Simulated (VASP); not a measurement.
# Hf2S (C2/c) in VASP: single point with PBEsol

Aim: the single point of Hf2S with PBEsol.

Program: VASP 6.6.1. These are calculated values, not measurements. Logs are shortened: lines on timing, memory, paths and dates and some standing lists are left out, and cuts for length are marked.

## Step 1: The cell of the first run

It takes space group C2/c (No. 15, monoclinic). Conventional cell: a = 3.347 Å, b = 5.796 Å, c = 11.669 Å, α = 90.00°, β = 91.72°, γ = 90.00°. Within 3.5 Å of Hf (site symmetry 1) lie 3 S at 2.57 to 2.62 Å and 10 Hf at 3.00 to 3.47 Å. Within 3.4 Å of S (site symmetry 2) lie 6 Hf at 2.57 to 2.62 Å and 6 S at 3.35 Å.

## Step 2: Single point, PBEsol (shear of c along a, cell held: +3.0 %, then relaxed in part)

INCAR reads:

```
ALGO     = Normal         # electronic algorithm
EDIFF    = 1E-7           # SCF threshold, eV
ENCUT    = 520            # plane-wave cutoff, eV
GGA      = PS             # functional
ISIF     = 2              # what is computed and relaxed
ISMEAR   = 0              # smearing method
LASPH    = T              # aspherical terms in the spheres
LCHARG   = F              # write CHGCAR
LREAL    = F              # projectors in reciprocal space
LWAVE    = F              # write WAVECAR
NBANDS   = 35             # bands
NELM     = 80             # most SCF steps
PREC     = Accurate       # precision mode
SIGMA    = 0.1            # smearing width, eV
```

KPOINTS reads:

```
k-points
0
Gamma
  12 12 4
```

POSCAR reads:

```
Hf2S
1.0
    3.3465310240      0.0000000000      0.0000000000
   -1.6732655120      2.8981808813      0.0000000000
    0.3499270754      0.0000000000     11.6642358468
Hf S
4 2
Direct
    0.6630724167      0.3329862043      0.8985800904
    0.3300862124      0.6670137957      0.3985800904
    0.6699137876      0.3329862043      0.6014199096
    0.3369275833      0.6670137957      0.1014199096
   -0.0002732835     -0.0005465671      0.7500000000
    0.0002732835      0.0005465671      0.2500000000
```

Potentials or basis: VASP PAW PBE potentials, release 64 (Hf_pv, S).

Command:

```console
$ cat potpaw_PBE.64/Hf_pv/POTCAR potpaw_PBE.64/S/POTCAR > POTCAR
$ mpirun -np 1 vasp_std > vasp.out
```

OUTCAR:

```text
EDIFF = 1E-7
   ENCUT = 520
   GGA = PS
   ISIF = 2
   ISMEAR = 0
   LASPH = T
   LREAL = F
   NELM = 80
   PREC = Accurate

 ion  position               nearest neighbor table
   1  0.663  0.333  0.899-   5 2.57   5 2.60   5 2.62   4 3.00   4 3.05   4 3.11   3 3.47
   2  0.330  0.667  0.399-   6 2.57   6 2.60   6 2.62   3 3.00   3 3.05   3 3.11   4 3.47
   3  0.670  0.333  0.601-   5 2.57   5 2.60   5 2.62   2 3.00   2 3.05   2 3.11   1 3.47
   4  0.337  0.667  0.101-   6 2.57   6 2.60   6 2.62   1 3.00   1 3.05   1 3.11   2 3.47
   5  1.000  0.999  0.750-   3 2.57   1 2.57   1 2.60   3 2.60   1 2.62   3 2.62
   6  0.000  0.001  0.250-   2 2.57   4 2.57   4 2.60   2 2.60   4 2.62   2 2.62

  LATTYP: Found a base centered monoclinic cell.
 ALAT       =     3.3465310240
 B/A-ratio  =     1.7320508075
 C/A-ratio  =     3.4870388139
 COS(beta)  =    -0.0299865091

  Lattice vectors:

 A1 = (  -1.6732655120,   2.8981808813,   0.0000000000)
 A2 = (  -1.6732655120,  -2.8981808813,   0.0000000000)
 A3 = (   0.3499270754,   0.0000000000,  11.6642358468)

Analysis of symmetry for initial positions (statically):
=====================================================================
 Subroutine PRICEL returns:
 Original cell was already a primitive cell.

 Routine SETGRP: Setting up the symmetry group for a
 base centered monoclinic supercell.

 Subroutine GETGRP returns: Found  4 space group operations
 (whereof  2 operations were pure point group operations)
 out of a pool of  4 trial point group operations.

The static configuration has the point symmetry S_2 .
 The point group associated with its full space group is C_2h.

Analysis of symmetry for dynamics (positions and initial velocities):
=====================================================================
 Subroutine PRICEL returns:
 Original cell was already a primitive cell.

 Routine SETGRP: Setting up the symmetry group for a
 base centered monoclinic supercell.

 Subroutine GETGRP returns: Found  4 space group operations
 (whereof  2 operations were pure point group operations)
 out of a pool of  4 trial point group operations.

The dynamic configuration has the point symmetry S_2 .
 The point group associated with its full space group is C_2h.

 Subroutine INISYM returns: Found  4 space group operations
 (whereof  2 operations are pure point group operations),
 and found     1 'primitive' translations

----------------------------------------------------------------------------------------
[... 105 lines left out ...]
   IBRION =     -1    ionic relax: 0-MD 1-quasi-New 2-CG
   NFREE  =      0    steps in history (QN), initial steepest desc. (CG)
   ISIF   =      2    stress and relaxation
   ISYM   =      2    0-nonsym 1-usesym 2-fastsym
   POTIM  = 0.5000    time-step for ionic-motion
   TEBEG  =    0.0;   TEEND  =   0.0 temperature during run
   PSTRESS=    0.0 pullay stress
   NELECT =      52.0000    total number of electrons
   NUPDOWN=      -1.0000    fix difference up-down
   EMIN   =  10.00;   EMAX   =-10.00  energy-range for DOS
   EFERMI =   0.00;   METHOD = LEGACY
   ISMEAR =     0;   SIGMA  =   0.10  broadening in eV -4-tet -1-fermi 0-gaus
   EFERMI_NEDOS =   21; number of points for ismear=-14 and -15
   IALGO  =     38    algorithm
   IMIX   =      4    mixing-type and parameters
     AMIX     =   0.40;   BMIX     =  1.00
     AMIX_MAG =   1.60;   BMIX_MAG =  1.00
  volume/ion in A,a.u.               =      18.85       127.24
  Fermi-wavevector in a.u.,A,eV,Ry     =   1.263428  2.387532 21.718294  1.596250
  Thomas-Fermi vector in A             =   2.396785
   LORBIT       =      0    0 simple, 1 ext, 2 COOP (PROOUT), +10 PAW based schemes
   GGA     = PS    functional components
   LHFCALC =     F    Hartree Fock is set to
   AEXX    =    0.0000 exact exchange contribution
   IVDW    =     0    specifies the selected vdW correction
   LEPSILON=     F    determine dielectric tensor
   LRPA    =     F    only Hartree local field effects (RPA)
 non-spin polarized calculation
 Gauss-broadening in eV      SIGMA  =   0.10
  energy-cutoff  :      520.00
  volume of cell :      113.13
 maximum number of plane-waves:      3063
 NGX is ok and might be reduce to    28
   NGX = 13   NGY = 13   NGZ = 43

 number of electron      52.0000003 magnetization

 Free energy of the ion-electron system (eV)
  ---------------------------------------------------
  ext. energy  EPLUGINS =         0.00000000
  ---------------------------------------------------
  free energy    TOTEN  =       -57.42685477 eV

  energy without entropy =      -57.41246385  energy(sigma->0) =      -57.41965931

 E-fermi :   6.4394     XC(G=0): -11.6080

 val. band max:        6.4336938579   @ k =   0.0833   0.4167   0.2500
 cond. band min:       6.4459275155   @ k =   0.0833   0.0833   0.0000
 fundamental gap:      0.0122336576
 Fermi energy:         6.4393546377

 k-point     1 :       0.0000    0.0000    0.0000
  band No.  band energies     occupation
      1     -24.7511      2.00000
      2     -24.6155      2.00000
      3     -24.2884      2.00000
      4     -24.1831      2.00000
      5     -24.1823      2.00000
      6     -24.1620      2.00000
[... 901 lines left out ...]
     34      10.6047      0.00000
     35      10.8862      0.00000

 [... further k-points ...]

------------------------ aborting loop because EDIFF is reached ----------------------------------------

  FORCE on cell =-STRESS in cart. coord.  units (eV):
  Direction    XX          YY          ZZ          XY          YZ          ZX
  --------------------------------------------------------------------------------------
  -------------------------------------------------------------------------------------
  Total       -0.3376944     -0.2971844     -0.1450698      0.0000000      0.0000000     -2.1980116
  in kB       -4.7825313     -4.2088168     -2.0545231      0.0000000      0.0000000    -31.1289111
  external PRESSURE =      -3.6819570 kB  Pullay stress =       0.0000000 kB

 VOLUME and BASIS-vectors are now :
 -----------------------------------------------------------------------------
  energy-cutoff  :      520.00
  volume of cell :      113.13
      direct lattice vectors                 reciprocal lattice vectors
     3.346531024  0.000000000  0.000000000     0.298816892  0.172522013 -0.008964507
    -1.673265512  2.898180881  0.000000000     0.000000000  0.345044026  0.000000000
     0.349927075  0.000000000 11.664235847     0.000000000  0.000000000  0.085732149

 POSITION                                       TOTAL-FORCE (eV/Angst)
 -----------------------------------------------------------------------------------
      1.97626      0.96505     10.48125         0.004685     -0.007284     -0.008612
      0.12803      1.93313      4.64913         0.004685      0.007284     -0.008612
      1.89517      0.96505      7.01510        -0.004685     -0.007284      0.008612
      0.04694      1.93313      1.18299        -0.004685      0.007284      0.008612
      1.93571      2.89660      8.74818        -0.000000     -0.003923      0.000000
      0.08748      0.00158      2.91606         0.000000      0.003923      0.000000
 -----------------------------------------------------------------------------------
    total drift:                               -0.000000      0.000000     -0.000000

  FREE ENERGIE OF THE ION-ELECTRON SYSTEM (eV)
  ---------------------------------------------------
  free  energy   TOTEN  =       -57.4268547683 eV

  energy  without entropy=      -57.4124638520  energy(sigma->0) =      -57.41965931
```

stdout:

```text
POSCAR found type information on POSCAR HfS
 POSCAR found :  2 types and       6 ions
 scaLAPACK will be used
 -----------------------------------------------------------------------------
|                                                                             |
|                                                                             |
|     You enforced a specific xc type in the INCAR file but a different       |
|     I HOPE YOU KNOW WHAT YOU ARE DOING!                                     |
|                                                                             |
 -----------------------------------------------------------------------------

 LDA part: xc-table for (Slater+PW92), standard interpolation
 POSCAR, INCAR and KPOINTS ok, starting setup
 FFT: planning ... GRIDC
 FFT: planning ... GRID_SOFT
 FFT: planning ... GRID
 WAVECAR not read
 entering main loop
```

Run time: 5.4 min. Hardware: 1 thread of Intel Xeon 6975P-C (Granite Rapids), shared host; peak memory 0.61 GiB.

What came out:

- Free energy: -57.4269 eV
- Pressure: -0.4 GPa
- Largest force: 0.012 eV/Å
- Band gap on the k mesh: zero (bands 26 and 27 overlap by 1.04 eV)

Forces on the atoms (eV/Å):
```
Hf   0.005 -0.007 -0.009
Hf   0.005  0.007 -0.009
Hf  -0.005 -0.007  0.009
Hf  -0.005  0.007  0.009
S    0.000 -0.004  0.000
S    0.000  0.004  0.000
```

Caveat: the cell differs from its parent crystal (shear of c along a, cell held: +3.0 %, then relaxed in part); the PAW data sets were made with another functional, which shifts forces and pressure a little; spin-orbit coupling is left out, which moves the levels of the heavy elements.
